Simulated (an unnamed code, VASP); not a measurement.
**Two plane-wave programs on Lu**

INCAR

```
SYSTEM = Lu
ALGO = Normal
EDIFF = 1E-6
EDIFFG = -0.01
ENCUT = 600
GGA = PS
IBRION = 2
ISIF = 3
ISMEAR = -1
LASPH = .True.
LCHARG = .False.
LREAL = .False.
LWAVE = .False.
NELM = 60
NSW = 80
PREC = Accurate
SIGMA = 0.1
```

KPOINTS

```
k-points
0
Gamma
  8 8 8
  0 0 0
```

POSCAR

```
Lu
1.0
    0.0000000000      3.4148174924      3.4148174924
    3.4148174924      0.0000000000      3.4148174924
    3.4148174924      3.4148174924      0.0000000000
Lu
2
Direct
    0.1250000000      0.1250000000      0.1250000000
    0.8750000000      0.8750000000      0.8750000000
```

Input for the unnamed code:

```yaml
crystal:
  lattice:
    - [0.0, 3.4148174924, 3.4148174924]
    - [3.4148174924, 0.0, 3.4148174924]
    - [3.4148174924, 3.4148174924, 0.0]
  atoms:
    - { symbol: Lu, position: [0.125, 0.125, 0.125] }
    - { symbol: Lu, position: [0.875, 0.875, 0.875] }
hamiltonian:
  xc: pbesol
  pseudopotentials:
    kind: paw
    paw:
      Lu: "pseudopotentials/Lu.paw"
basis:
  ecutwfc: 420
  fft_grid_basis: typed
kpoints:
  mp_grid: { grid: [8, 8, 8], shift: [0, 0, 0] }
magnetization:
  spin_polarized: false
scf:
  occupations: { method: fermi_dirac, width: 0.1 }
relax:
  max_steps: 60
  f_tol: 0.01
  cell: {}
output:
  write_density: true
  write_potential: true
  elf: true
  volumetric_format: npy
```

Alike in both runs: task relaxation of cell and atoms; functional PBEsol; k mesh 8 × 8 × 8; occupations fermi-dirac, width 0.1 eV; no spin polarisation.

|  | VASP | unnamed code |
| --- | --- | --- |
| version | VASP 6.6.1 | unnamed code |
| potentials or method | VASP PAW PBE potentials, release 64 (Lu), cutoff 600 eV | plane waves (420 eV) with PAW, scalar-relativistic |
| valence electrons in the cell | 50 | 50 |

```csv
,VASP,unnamed code,unnamed code less VASP
relaxed volume (Å³/atom),46.37,46.19,-0.185
relaxed length of the cell vector where the two differ most in proportion (Å),5.081,5.074,-0.0068
```

VASP's potentials were made for PBE, not for PBEsol, and the unnamed code warns of the same on its side.

Spin-orbit coupling is off throughout. Noted on VASP's run: the volume moved by over 15 %.
